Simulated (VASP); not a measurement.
# TlAgS2 (P-4m2) in VASP: further runs

The runs below take TlAgS2 through single point, with r2SCAN.

Program: VASP 6.6.1. These are calculated values, not measurements. Logs are shortened: lines on timing, memory, paths and dates and some standing lists are left out, and cuts for length are marked.

## 1. The cell of the first run

The structure is tetragonal, space group P-4m2 (No. 115). The conventional cell has a = 4.054 Å, b = 4.054 Å, c = 5.880 Å, α = 90.00°, β = 90.00°, γ = 90.00°. Ag (site symmetry -4m2) has 4 S at 2.49 Å within 3.3 Å. Within 3.3 Å of S (site symmetry 2mm) lie 2 Ag at 2.49 Å and 2 Tl at 2.52 Å. Within 3.3 Å of Tl (site symmetry -4m2) lie 4 S at 2.52 Å.

## 2. Single point, r2SCAN (24.16 Å³/atom)

The input, POSCAR:

```
TlAgS2
1.0
    4.0539599834      0.0000000000      0.0000000000
    0.0000000000      4.0539599834      0.0000000000
    0.0000000000      0.0000000000      5.8798070398
Ag S Tl
1 2 1
Direct
    0.0000000000      0.0000000000      0.0000000000
    0.0000000000      0.5000000000      0.2445828485
    0.5000000000      0.0000000000      0.7554171515
    0.5000000000      0.5000000000      0.5000000000
```

The input, INCAR.step1:

```
  PREC = Accurate
  ENCUT = 520
  ISMEAR = -1
  SIGMA = 0.02
  LREAL = False
  LASPH = True
  NELM = 60
  NBANDS = 26
  GGA = PE
  ALGO = Normal
  EDIFF = 1E-4
  LWAVE = True
  LCHARG = False
```

The input, INCAR.step2:

```
  PREC = Accurate
  ENCUT = 520
  EDIFF = 1E-6
  ISMEAR = -1
  SIGMA = 0.02
  LREAL = False
  LASPH = True
  NELM = 60
  ALGO = Normal
  ISIF = 2
  LWAVE = False
  LCHARG = True
  METAGGA = R2SCAN
  LMIXTAU = True
  LELF = True
  LVHAR = True
  NBANDS = 26
  ISTART = 1
```

The input, KPOINTS:

```
Automatic mesh
0
Gamma
  6 6 4
```

Potentials or basis: VASP PAW PBE potentials, release 64 (Ag, S, Tl_d).

Command:

```bash
> cat potpaw_PBE.64/Ag/POTCAR potpaw_PBE.64/S/POTCAR potpaw_PBE.64/Tl_d/POTCAR > POTCAR
> cp INCAR.step1 INCAR
> mpirun -np 1 vasp_std > vasp.out
> cp INCAR.step2 INCAR
> mpirun -np 1 vasp_std > vasp.out
```

OUTCAR:

```text
PREC = Accurate
   ENCUT = 520
   EDIFF = 1E-6
   ISMEAR = -1
   LREAL = False
   LASPH = True
   NELM = 60
   ISIF = 2
   METAGGA = R2SCAN
   ISTART = 1

 ion  position               nearest neighbor table
   1  0.000  0.000  0.000-   2 2.49   3 2.49   2 2.49   3 2.49
   2  0.000  0.500  0.245-   1 2.49   1 2.49   4 2.52   4 2.52
   3  0.500  0.000  0.755-   1 2.49   1 2.49   4 2.52   4 2.52
   4  0.500  0.500  0.500-   2 2.52   3 2.52   3 2.52   2 2.52

  LATTYP: Found a simple tetragonal cell.
 ALAT       =     4.0539599834
 C/A-ratio  =     1.4503860580

  Lattice vectors:

 A1 = (   4.0539599834,   0.0000000000,   0.0000000000)
 A2 = (   0.0000000000,   4.0539599834,   0.0000000000)
 A3 = (   0.0000000000,   0.0000000000,   5.8798070398)

Analysis of symmetry for initial positions (statically):
=====================================================================
 Subroutine PRICEL returns:
 Original cell was already a primitive cell.

 Routine SETGRP: Setting up the symmetry group for a
 simple tetragonal supercell.

 Subroutine GETGRP returns: Found  8 space group operations
 (whereof  8 operations were pure point group operations)
 out of a pool of 16 trial point group operations.

The static configuration has the point symmetry D_2d.

Analysis of symmetry for dynamics (positions and initial velocities):
=====================================================================
 Subroutine PRICEL returns:
 Original cell was already a primitive cell.

 Routine SETGRP: Setting up the symmetry group for a
 simple tetragonal supercell.

 Subroutine GETGRP returns: Found  8 space group operations
 (whereof  8 operations were pure point group operations)
 out of a pool of 16 trial point group operations.

The dynamic configuration has the point symmetry D_2d.

 Subroutine INISYM returns: Found  8 space group operations
 (whereof  8 operations are pure point group operations),
 and found     1 'primitive' translations

----------------------------------------------------------------------------------------

                                     Primitive cell

  volume of cell :      96.6322

  direct lattice vectors                    reciprocal lattice vectors
     4.053959983  0.000000000  0.000000000     0.246672390  0.000000000  0.000000000
     0.000000000  4.053959983  0.000000000     0.000000000  0.246672390  0.000000000
     0.000000000  0.000000000  5.879807040     0.000000000  0.000000000  0.170073608

  length of vectors
     4.053959983  4.053959983  5.879807040     0.246672390  0.246672390  0.170073608

  position of ions in fractional coordinates (direct lattice)
     0.000000000  0.000000000  0.000000000
     0.000000000  0.500000000  0.244582849
     0.500000000  0.000000000  0.755417151
     0.500000000  0.500000000  0.500000000

  ion indices of the primitive-cell ions
   primitive index   ion index
                 1           1
                 2           2
                 3           3
                 4           4

----------------------------------------------------------------------------------------

 KPOINTS: Automatic mesh

Automatic generation of k-mesh.
 Grid dimensions read from file:
 generate k-points for:    6    6    4

 Generating k-lattice:

  Cartesian coordinates                     Fractional coordinates (reciprocal lattice)
     0.041112065  0.000000000  0.000000000     0.166666667  0.000000000  0.000000000
     0.000000000  0.041112065  0.000000000     0.000000000  0.166666667  0.000000000
     0.000000000  0.000000000  0.042518402     0.000000000  0.000000000  0.250000000

  Length of vectors
     0.041112065  0.041112065  0.042518402

  Shift w.r.t. Gamma in fractional coordinates (k-lattice)
     0.000000000  0.000000000  0.000000000

 Subroutine IBZKPT returns following result:
 ===========================================

 Found     30 irreducible k-points:

 Following reciprocal coordinates:
            Coordinates               Weight
  0.000000  0.000000  0.000000      1.000000
  0.166667  0.000000  0.000000      4.000000
[... 45 lines left out ...]
 fundamental gap:      0.4788990789
 Fermi energy:         4.4177804165

 k-point     1 :       0.0000    0.0000    0.0000
  band No.  band energies     occupation
      1      -9.9347      2.00000
      2      -9.5305      2.00000
      3      -7.7218      2.00000
      4      -7.7218      2.00000
      5      -7.5397      2.00000
      6      -7.3672      2.00000
[... 18 lines left out ...]
     25      12.9207      0.00000
     26      15.4490      0.00000

 k-point     2 :       0.1667    0.0000    0.0000
  band No.  band energies     occupation
      1      -9.8667      2.00000
      2      -9.5312      2.00000
      3      -7.7183      2.00000
      4      -7.6691      2.00000
      5      -7.5127      2.00000
      6      -7.3835      2.00000
[... 18 lines left out ...]
     25      12.7528      0.00000
     26      14.1594      0.00000

 k-point     3 :       0.3333    0.0000    0.0000
  band No.  band energies     occupation
      1      -9.7246      2.00000
      2      -9.5476      2.00000
      3      -7.7109      2.00000
      4      -7.5692      2.00000
      5      -7.4158      2.00000
      6      -7.3617      2.00000
[... 18 lines left out ...]
     25      12.1133      0.00000
     26      13.1348      0.00000

 k-point     4 :       0.5000    0.0000    0.0000
  band No.  band energies     occupation
      1      -9.6287      2.00000
      2      -9.5852      2.00000
      3      -7.7071      2.00000
      4      -7.5428      2.00000
      5      -7.4318      2.00000
      6      -7.1725      2.00000
[... 18 lines left out ...]
     25      11.0044      0.00000
     26      12.7883      0.00000
[... 496 lines left out ...]
      1      -9.6978      2.00000
      2      -9.6516      2.00000
      3      -7.7196      2.00000
      4      -7.6506      2.00000
      5      -7.5089      2.00000
      6      -7.3835      2.00000
[... 18 lines left out ...]
     25      11.6587      0.00000
     26      12.8540      0.00000

 k-point    23 :       0.3333    0.0000    0.5000
  band No.  band energies     occupation
      1      -9.6571      2.00000
      2      -9.5994      2.00000
      3      -7.7130      2.00000
      4      -7.5432      2.00000
      5      -7.4162      2.00000
      6      -7.3479      2.00000
[... 18 lines left out ...]
     25      11.6635      0.00000
     26      12.2201      0.00000

 k-point    24 :       0.5000    0.0000    0.5000
  band No.  band energies     occupation
      1      -9.6405      2.00000
      2      -9.5763      2.00000
      3      -7.7097      2.00000
      4      -7.5264      2.00000
      5      -7.4325      2.00000
      6      -7.1744      2.00000
[... 18 lines left out ...]
     25      11.9450      0.00000
     26      12.1718      0.00000

 [... further k-points ...]

------------------------ aborting loop because EDIFF is reached ----------------------------------------

  FORCE on cell =-STRESS in cart. coord.  units (eV):
  Direction    XX          YY          ZZ          XY          YZ          ZX
  --------------------------------------------------------------------------------------
  -------------------------------------------------------------------------------------
  Total        2.2859058      2.2859058      2.3933708      0.0000000      0.0000000      0.0000000
  in kB       37.9006729     37.9006729     39.6824596      0.0000000      0.0000000      0.0000000
  external PRESSURE =      38.4946018 kB  Pullay stress =       0.0000000 kB

 VOLUME and BASIS-vectors are now :
 -----------------------------------------------------------------------------
  energy-cutoff  :      520.00
  volume of cell :       96.63
      direct lattice vectors                 reciprocal lattice vectors
     4.053959983  0.000000000  0.000000000     0.246672390  0.000000000  0.000000000
     0.000000000  4.053959983  0.000000000     0.000000000  0.246672390  0.000000000
     0.000000000  0.000000000  5.879807040     0.000000000  0.000000000  0.170073608

 POSITION                                       TOTAL-FORCE (eV/Angst)
 -----------------------------------------------------------------------------------
      0.00000      0.00000      0.00000        -0.000000     -0.000000      0.000000
      0.00000      2.02698      1.43810         0.000000     -0.000000     -0.133229
      2.02698      0.00000      4.44171         0.000000     -0.000000      0.133229
      2.02698      2.02698      2.93990         0.000000      0.000000      0.000000
 -----------------------------------------------------------------------------------
    total drift:                                0.000000      0.000000      0.000000

  FREE ENERGIE OF THE ION-ELECTRON SYSTEM (eV)
  ---------------------------------------------------
  free  energy   TOTEN  =       -91.3381079950 eV

  energy  without entropy=      -91.3376258197  energy(sigma->0) =      -91.33786691
```

It took 6.8 min on 1 thread of Intel Xeon 8259CL, shared host; peak memory 0.26 GiB.

Results:

| Property | Result |
| --- | --- |
| Free energy | -91.3381 eV |
| Pressure | 3.8 GPa |
| Largest force | 0.133 eV/Å |
| Band gap on the k mesh | zero (filled and empty bands touch) |

Forces in eV/Å, atoms in the order of the input:
```
Ag   0.000  0.000  0.000
S    0.000  0.000 -0.133
S    0.000  0.000  0.133
Tl   0.000  0.000  0.000
```

Caveat: the cell stands under pressure; the PAW data sets were made with another functional, which shifts forces and pressure a little; spin-orbit coupling is left out, which moves the levels of the heavy elements.

## 3. Single point, r2SCAN (24.93 Å³/atom)

This run uses another cell than the first one, of 24.93 Å³/atom.

The input, POSCAR:

```
TlAgS2
1.0
    4.0966363825      0.0000000000      0.0000000000
    0.0000000000      4.0966363825      0.0000000000
    0.0000000000      0.0000000000      5.9417042941
Ag S Tl
1 2 1
Direct
    0.0000000000      0.0000000000      0.0000000000
    0.0000000000      0.5000000000      0.2445828485
    0.5000000000      0.0000000000      0.7554171515
    0.5000000000      0.5000000000      0.5000000000
```

The input, INCAR.step1:

```
SYSTEM = TlAgS2
ALGO = Normal
EDIFF = 1E-4
ENCUT = 520
GGA = PE
ISMEAR = -1
LASPH = .TRUE.
LCHARG = .FALSE.
LREAL = .FALSE.
LWAVE = .TRUE.
NBANDS = 26
NELM = 100
PREC = Accurate
SIGMA = 0.02
```

The input, INCAR.step2:

```
SYSTEM = TlAgS2
ALGO = Normal
EDIFF = 1E-6
ENCUT = 520
ISIF = 2
ISMEAR = -1
ISTART = 1
LASPH = .TRUE.
LCHARG = .FALSE.
LMIXTAU = .TRUE.
LREAL = .FALSE.
LWAVE = .FALSE.
METAGGA = R2SCAN
NBANDS = 26
NELM = 100
PREC = Accurate
SIGMA = 0.02
```

The input, KPOINTS:

```
k-points
0
G
  6 6 4
  0 0 0
```

Potentials or basis: VASP PAW PBE potentials, release 64 (Ag, S, Tl_d).

Command:

```bash
> cat potpaw_PBE.64/Ag/POTCAR potpaw_PBE.64/S/POTCAR potpaw_PBE.64/Tl_d/POTCAR > POTCAR
> cp INCAR.step1 INCAR
> mpirun -np 1 vasp_std > vasp.out
> cp INCAR.step2 INCAR
> mpirun -np 1 vasp_std > vasp.out
```

Wall time 6 min (1 thread of Intel Xeon 8259CL, shared host); peak memory 0.26 GiB.

The run converged. Its results:

| Item | Value |
| --- | --- |
| Free energy | -91.3920 eV |
| Pressure | 1.7 GPa |
| Largest force | 0.070 eV/Å |
| Band gap on the k mesh | zero (filled and empty bands touch) |

Forces on the atoms (eV/Å):
```
Ag   0.000  0.000  0.000
S    0.000  0.000 -0.070
S    0.000  0.000  0.070
Tl   0.000  0.000  0.000
```

Stress tensor (GPa, compression positive):
```
1.66 0.00 0.00
0.00 1.66 0.00
0.00 0.00 1.75
```

Levels at points of the mesh, in eV from the Fermi level:
```csv
k point,band 15,band 16,band 17,band 18,band 19,band 20,band 21,band 22
"(0.00, 0.00, 0.00)",-2.85,-0.29,-0.21,0.00,0.00,3.04,4.06,5.83
"(0.50, 0.00, 0.00)",-2.75,-1.90,-1.74,-0.45,1.58,5.07,5.14,5.96
"(0.50, 0.50, 0.00)",-2.81,-2.20,-2.20,-1.73,1.98,3.10,3.10,5.05
"(0.00, 0.00, 0.50)",-2.24,-2.24,-0.69,-0.69,1.49,2.86,4.70,5.13
"(0.50, 0.00, 0.50)",-1.83,-1.40,-0.76,-0.41,0.43,3.46,5.86,5.95
"(0.50, 0.50, 0.50)",-2.64,-2.64,-2.31,-2.05,2.39,4.77,4.77,6.52
```

Caveat: the PAW data sets were made with another functional, which shifts forces and pressure a little; spin-orbit coupling is left out, which moves the levels of the heavy elements.

## 4. Single point, r2SCAN

This run uses another cell than the first one, of 25.70 Å³/atom.

The input, POSCAR:

```
TlAgS2
1.0
    4.1384416820      0.0000000000      0.0000000000
    0.0000000000      4.1384416820      0.0000000000
    0.0000000000      0.0000000000      6.0023381176
Ag S Tl
1 2 1
Direct
    0.0000000000      0.0000000000      0.0000000000
    0.0000000000      0.5000000000      0.2445828485
    0.5000000000      0.0000000000      0.7554171515
    0.5000000000      0.5000000000      0.5000000000
```

The input, INCAR.step1:

```
PREC     = Accurate       # precision mode
ENCUT    = 520            # plane-wave cutoff, eV
ISMEAR   = -1             # smearing method
SIGMA    = 0.02           # smearing width, eV
LREAL    = False          # projectors in reciprocal space
LASPH    = True           # aspherical terms in the spheres
NELM     = 100            # most SCF steps
NBANDS   = 26             # bands
GGA      = PE             # functional
ALGO     = Normal         # electronic algorithm
EDIFF    = 1E-4           # SCF threshold, eV
LWAVE    = True           # write WAVECAR
LCHARG   = False          # write CHGCAR
```

The input, INCAR.step2:

```
PREC     = Accurate       # precision mode
ENCUT    = 520            # plane-wave cutoff, eV
EDIFF    = 1E-6           # SCF threshold, eV
ISMEAR   = -1             # smearing method
SIGMA    = 0.02           # smearing width, eV
LREAL    = False          # projectors in reciprocal space
LASPH    = True           # aspherical terms in the spheres
NELM     = 100            # most SCF steps
ALGO     = Normal         # electronic algorithm
ISIF     = 2              # what is computed and relaxed
LWAVE    = False          # write WAVECAR
LCHARG   = False          # write CHGCAR
METAGGA  = R2SCAN         # meta-GGA
LMIXTAU  = True         
NBANDS   = 26             # bands
ISTART   = 1
```

The input, KPOINTS:

```
regular mesh
0
Gamma
  6 6 4
```

Command:

```bash
> cat potpaw_PBE.64/Ag/POTCAR potpaw_PBE.64/S/POTCAR potpaw_PBE.64/Tl_d/POTCAR > POTCAR
> cp INCAR.step1 INCAR
> mpirun -np 1 vasp_std > vasp.out
> cp INCAR.step2 INCAR
> mpirun -np 1 vasp_std > vasp.out
```

Wall time 4.4 min (1 thread of Intel Xeon 8259CL, shared host); peak memory 0.28 GiB.

The run converged. Its results:

* Free energy: -91.4077 eV
* Pressure: -0.1 GPa
* Largest force: 0.014 eV/Å
* Band gap on the k mesh: zero (filled and empty bands touch)

Forces on the atoms (eV/Å):
```
Ag   0.000  0.000  0.000
S    0.000  0.000 -0.014
S    0.000  0.000  0.014
Tl   0.000  0.000  0.000
```

Levels at points of the mesh, in eV from the Fermi level:
```
           k point  band 16  band 17  band 18  band 19  band 20  band 21
(0.00, 0.00, 0.00)    -0.33    -0.21     0.00     0.00     3.08     4.04
(0.50, 0.00, 0.00)    -1.81    -1.68    -0.41     1.51     4.99     5.16
(0.50, 0.50, 0.00)    -2.11    -2.11    -1.64     1.91     3.15     3.15
(0.00, 0.00, 0.50)    -2.16    -0.64    -0.64     1.42     2.88     4.76
(0.50, 0.00, 0.50)    -1.34    -0.72    -0.38     0.39     3.46     5.85
(0.50, 0.50, 0.50)    -2.52    -2.23    -1.94     2.29     4.77     4.77
```

Caveat: the PAW data sets were made with another functional, which shifts forces and pressure a little; spin-orbit coupling is left out, which moves the levels of the heavy elements.

## 5. Single point, r2SCAN

This run uses another cell than the first one, of 25.70 Å³/atom.

POSCAR is that of step 4.

The input, INCAR.step1:

```
SYSTEM = TlAgS2
ALGO = Normal
EDIFF = 1E-4
ENCUT = 520
GGA = PE
ISMEAR = -1
LASPH = .TRUE.
LCHARG = .FALSE.
LREAL = .FALSE.
LWAVE = .TRUE.
NBANDS = 26
NELM = 60
PREC = Accurate
SIGMA = 0.02
```

The input, INCAR.step2:

```
SYSTEM = TlAgS2
ALGO = Normal
EDIFF = 1E-7
ENCUT = 520
ISIF = 2
ISMEAR = -1
ISTART = 1
LASPH = .TRUE.
LCHARG = .TRUE.
LELF = .TRUE.
LMIXTAU = .TRUE.
LREAL = .FALSE.
LVHAR = .TRUE.
LWAVE = .FALSE.
METAGGA = R2SCAN
NBANDS = 26
NELM = 60
PREC = Accurate
SIGMA = 0.02
```

The input, KPOINTS:

```
k-points
0
G
  6 6 4
  0 0 0
```

Command:

```bash
> cat potpaw_PBE.64/Ag/POTCAR potpaw_PBE.64/S/POTCAR potpaw_PBE.64/Tl_d/POTCAR > POTCAR
> cp INCAR.step1 INCAR
> mpirun -np 1 vasp_std > vasp.out
> cp INCAR.step2 INCAR
> mpirun -np 1 vasp_std > vasp.out
```

Run time: 5.3 min. Hardware: 1 thread of Intel Xeon 8259CL, shared host; peak memory 0.28 GiB.

It converged, with:

- Free energy: -91.4077 eV
- Pressure: -0.1 GPa
- Largest force: 0.014 eV/Å
- Band gap on the k mesh: zero (filled and empty bands touch)

Forces on the atoms (eV/Å):
```
Ag   0.000  0.000  0.000
S    0.000  0.000 -0.014
S    0.000  0.000  0.014
Tl   0.000  0.000  0.000
```

Levels at points of the mesh, in eV from the Fermi level:
```tsv
k point	band 15	band 16	band 17	band 18	band 19	band 20	band 21	band 22
(0.00, 0.00, 0.00)	-2.73	-0.33	-0.21	0.00	0.00	3.08	4.04	5.84
(0.50, 0.00, 0.00)	-2.66	-1.81	-1.68	-0.41	1.51	4.99	5.16	5.91
(0.50, 0.50, 0.00)	-2.71	-2.11	-2.11	-1.64	1.91	3.15	3.15	5.07
(0.00, 0.00, 0.50)	-2.16	-2.16	-0.64	-0.64	1.42	2.88	4.76	5.09
(0.50, 0.00, 0.50)	-1.76	-1.34	-0.72	-0.38	0.39	3.46	5.85	5.94
(0.50, 0.50, 0.50)	-2.52	-2.52	-2.23	-1.94	2.29	4.77	4.77	6.43
```

Caveat: the PAW data sets were made with another functional, which shifts forces and pressure a little; spin-orbit coupling is left out, which moves the levels of the heavy elements.

## 6. Overview

```csv
cell,gap on the mesh (eV),pressure (GPa),largest force (eV/Å)
"a = 4.054, b = 4.054, c = 5.880 Å, 4 atoms",none,3.8,0.13
"a = 4.097, b = 4.097, c = 5.942 Å, 4 atoms",none,1.7,0.07
"a = 4.138, b = 4.138, c = 6.002 Å, 4 atoms",none,-0.1,0.01
```

Alike in all rows: task single point; level r2SCAN; potentials or basis VASP PAW PBE potentials, release 64 (Ag, S, Tl_d); no spin polarisation; k mesh 6 × 6 × 4; cutoff (eV) 520; smearing fermi-dirac 0.02 eV.

Caveats: the PAW data sets were made with another functional, which shifts forces and pressure a little; spin-orbit coupling is left out, which moves the levels of the heavy elements; the cell stands under pressure (at least some runs).

Total energies depend on the potentials used, so only differences within one code and one set of settings carry meaning.

The gap in the log of VASP goes by the Fermi energy; the results here count the filled bands.